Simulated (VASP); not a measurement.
# ZrO2 (Fm-3m) in VASP: a series of runs, part 2 of 2

VASP 6.6.1.

### 3 Single point, LDA

INCAR reads:

```
PREC     = Accurate       # precision mode
ENCUT    = 600            # plane-wave cutoff, eV
EDIFF    = 1E-6           # SCF threshold, eV
ISMEAR   = 0              # smearing method
SIGMA    = 0.02           # smearing width, eV
LREAL    = False          # projectors in reciprocal space
LASPH    = True           # aspherical terms in the spheres
NELM     = 120            # most SCF steps
ALGO     = Normal         # electronic algorithm
ISIF     = 2              # what is computed and relaxed
LWAVE    = False          # write WAVECAR
LCHARG   = True           # write CHGCAR
LELF     = True           # ELF
LVHAR    = True         
NBANDS   = 19             # bands
GGA_COMPAT= False
```

KPOINTS reads:

```
regular mesh
0
Gamma
  6 6 6
```

POSCAR reads:

```
ZrO2
1.0
    0.0000000000      2.5132563593      2.5132563593
    2.5132563593      0.0000000000      2.5132563593
    2.5132563593      2.5132563593      0.0000000000
Zr O
1 2
Direct
    0.0000000000      0.0000000000      0.0000000000
    0.2500000000      0.2500000000      0.2500000000
    0.7500000000      0.7500000000      0.7500000000
```

Potentials or basis: VASP PAW LDA potentials, release 64 (Zr_sv, O).

Command:

```console
cat potpaw_LDA.64/Zr_sv/POTCAR potpaw_LDA.64/O/POTCAR > POTCAR
mpirun -np 1 vasp_std > vasp.out
```

It took 13 s on 1 thread of Intel Xeon 8259CL, shared host; peak memory 0.14 GiB.

It converged, with:

| Item | Value |
| --- | --- |
| Free energy | -31.3724 eV |
| Pressure | 0.5 GPa |
| Band gap on the k mesh | 3.33 eV (least direct gap 3.79 eV) |

Levels at points of the mesh, in eV from the valence-band top:
```tsv
k point	band 8	band 9	band 10	band 11	band 12	band 13	band 14	band 15	band 16	band 17
(0.00, 0.00, 0.00)	-5.51	-5.51	-0.56	-0.56	-0.56	3.33	3.33	6.67	9.85	9.85
(0.50, 0.00, 0.00)	-4.46	-2.64	-2.53	-1.69	-1.69	4.04	4.04	6.47	8.87	8.87
(0.50, 0.50, 0.00)	-3.24	-3.24	-1.58	-1.58	0.00	3.79	4.85	6.21	7.61	7.61
```

A k mesh can miss the band edges.

### 4 Relaxation of cell and atoms, LDA

INCAR reads:

```
SYSTEM = ZrO2
ALGO = Normal
EDIFF = 1E-7
EDIFFG = -0.002
ENCUT = 600
GGA = CA
GGA_COMPAT = .FALSE.
IBRION = 2
ISIF = 3
ISMEAR = 0
LASPH = .TRUE.
LCHARG = .FALSE.
LREAL = .FALSE.
LWAVE = .FALSE.
NELM = 120
NELMIN = 4
NSW = 100
PREC = Accurate
SIGMA = 0.02
```

KPOINTS reads:

```
k-points
0
G
  6 6 6
  0 0 0
```

POSCAR reads:

```
ZrO2
1.0
    0.0000000000      2.5142764161      2.5142764161
    2.5142764161      0.0000000000      2.5142764161
    2.5142764161      2.5142764161      0.0000000000
Zr O
1 2
Direct
    0.0000000000      0.0000000000      0.0000000000
    0.2500000000      0.2500000000      0.2500000000
    0.7500000000      0.7500000000      0.7500000000
```

Potentials or basis: VASP PAW LDA potentials, release 64 (Zr_sv, O).

Command:

```console
cat potpaw_LDA.64/Zr_sv/POTCAR potpaw_LDA.64/O/POTCAR > POTCAR
mpirun -np 1 vasp_std > vasp.out
```

OUTCAR:

```text
SYSTEM = ZrO2
   EDIFF = 1E-7
   EDIFFG = -0.002
   ENCUT = 600
   GGA = CA
   IBRION = 2
   ISIF = 3
   ISMEAR = 0
   LASPH = .TRUE.
   LREAL = .FALSE.
   NELM = 120
   NELMIN = 4
   NSW = 100
   PREC = Accurate

 ion  position               nearest neighbor table
   1  0.000  0.000  0.000-   3 2.18   3 2.18   3 2.18   2 2.18   3 2.18   2 2.18   2 2.18   2 2.18

   2  0.250  0.250  0.250-   1 2.18   1 2.18   1 2.18   1 2.18
   3  0.750  0.750  0.750-   1 2.18   1 2.18   1 2.18   1 2.18

  LATTYP: Found a face centered cubic cell.
 ALAT       =     5.0285528322

  Lattice vectors:

 A1 = (   0.0000000000,   2.5142764161,   2.5142764161)
 A2 = (   2.5142764161,   0.0000000000,   2.5142764161)
 A3 = (   2.5142764161,   2.5142764161,   0.0000000000)

Analysis of symmetry for initial positions (statically):
=====================================================================
 Subroutine PRICEL returns:
 Original cell was already a primitive cell.

 Routine SETGRP: Setting up the symmetry group for a
 face centered cubic supercell.

 Subroutine GETGRP returns: Found 48 space group operations
[... 145 lines left out ...]
  volume of cell :       31.79
 maximum number of plane-waves:      1068
   NGX = 15   NGY = 15   NGZ = 15

--------------------------------------- Ionic step        1  -------------------------------------------

 number of electron      23.9999995 magnetization

 Free energy of the ion-electron system (eV)
  ---------------------------------------------------
  ext. energy  EPLUGINS =         0.00000000
  ---------------------------------------------------
  free energy    TOTEN  =       -31.37248952 eV

  energy without entropy =      -31.37248952  energy(sigma->0) =      -31.37248952

------------------------ aborting loop because EDIFF is reached ----------------------------------------

  FORCE on cell =-STRESS in cart. coord.  units (eV):
  Direction    XX          YY          ZZ          XY          YZ          ZX
  --------------------------------------------------------------------------------------
  -------------------------------------------------------------------------------------
  Total        0.0406822      0.0406822      0.0406822      0.0000000      0.0000000      0.0000000
  in kB        2.0504345      2.0504345      2.0504345      0.0000000      0.0000000      0.0000000
  external PRESSURE =       2.0504345 kB  Pullay stress =       0.0000000 kB
[... 61 lines left out ...]
--------------------------------------- Ionic step        3  -------------------------------------------

 number of electron      23.9999995 magnetization

 Free energy of the ion-electron system (eV)
  ---------------------------------------------------
  ext. energy  EPLUGINS =         0.00000000
  ---------------------------------------------------
  free energy    TOTEN  =       -31.37250743 eV

  energy without entropy =      -31.37250743  energy(sigma->0) =      -31.37250743

 E-fermi :   7.4759     XC(G=0): -12.4643

 val. band max:        7.3531137070   @ k =   0.5000   0.5000   0.0000
 cond. band min:      10.6774114091   @ k =   0.0000   0.0000   0.0000
 fundamental gap:      3.3242977021
 Fermi energy:         7.4758765964

 k-point     1 :       0.0000    0.0000    0.0000
  band No.  band energies     occupation
      1     -40.2207      2.00000
      2     -18.2116      2.00000
      3     -18.2116      2.00000
      4     -18.2116      2.00000
      5     -10.7445      2.00000
      6      -7.9399      2.00000
[... 323 lines left out ...]
  FREE ENERGIE OF THE ION-ELECTRON SYSTEM (eV)
  ---------------------------------------------------
  free  energy   TOTEN  =       -31.3725074303 eV

  energy  without entropy=      -31.3725074303  energy(sigma->0) =      -31.37250743

 reached required accuracy - stopping structural energy minimisation
```

CONTCAR:

```text
ZrO2
   1.00000000000000
     0.0000000000000000    2.5149684435319148    2.5149684435319148
     2.5149684435319148    0.0000000000000000    2.5149684435319148
     2.5149684435319148    2.5149684435319148    0.0000000000000000
  Zr              O
     1     2
Direct
     0.0000000000000000    0.0000000000000000    0.0000000000000000
     0.2500000000000000    0.2500000000000000    0.2500000000000000
     0.7500000000000000    0.7500000000000000    0.7500000000000000

  0.00000000E+00  0.00000000E+00  0.00000000E+00
  0.00000000E+00  0.00000000E+00  0.00000000E+00
  0.00000000E+00  0.00000000E+00  0.00000000E+00
```

Run time: 21 s. Hardware: 1 thread of Intel Xeon 8259CL, shared host; peak memory 0.15 GiB.

Results:

- Free energy: -31.3725 eV
- Relaxed volume: 10.60 Å³/atom
- Relaxed cell: a = 3.557 Å, b = 3.557 Å, c = 3.557 Å, α = 60.00°, β = 60.00°, γ = 60.00°
- Space group after relaxing (to 0.1 Å): Fm-3m (No. 225)
- Energy gained by relaxing: 0.0 meV/atom
- Ionic steps: 3
- Pressure after relaxing: 0.0 GPa
- Band gap on the k mesh: 3.32 eV (least direct gap 3.78 eV)

Final structure:
```
CELL_PARAMETERS angstrom
0.00000 2.51497 2.51497
2.51497 0.00000 2.51497
2.51497 2.51497 0.00000
ATOMIC_POSITIONS crystal
Zr 0.00000 0.00000 0.00000
O 0.25000 0.25000 0.25000
O 0.75000 0.75000 0.75000
```

A k mesh can miss the band edges.

### 5 The runs side by side

```csv
task,cell,smearing,gap on the mesh (eV),pressure (GPa)
single point,"a = 3.556 Å, angles 60.0°, 3 atoms",gaussian 0.1 eV,3.33,0.2
single point,"a = 3.554 Å, angles 60.0°, 3 atoms",gaussian 0.02 eV,3.33,0.5
relaxation of cell and atoms,"relaxed from a = 3.556 Å, angles 60.0°, 3 atoms",gaussian 0.02 eV,3.32,0.0
```

Alike in all rows: level LDA; potentials or basis VASP PAW LDA potentials, release 64 (Zr_sv, O); no spin polarisation; k mesh 6 × 6 × 6; cutoff (eV) 600.

Absolute energies hang on the potentials; compare differences alone.
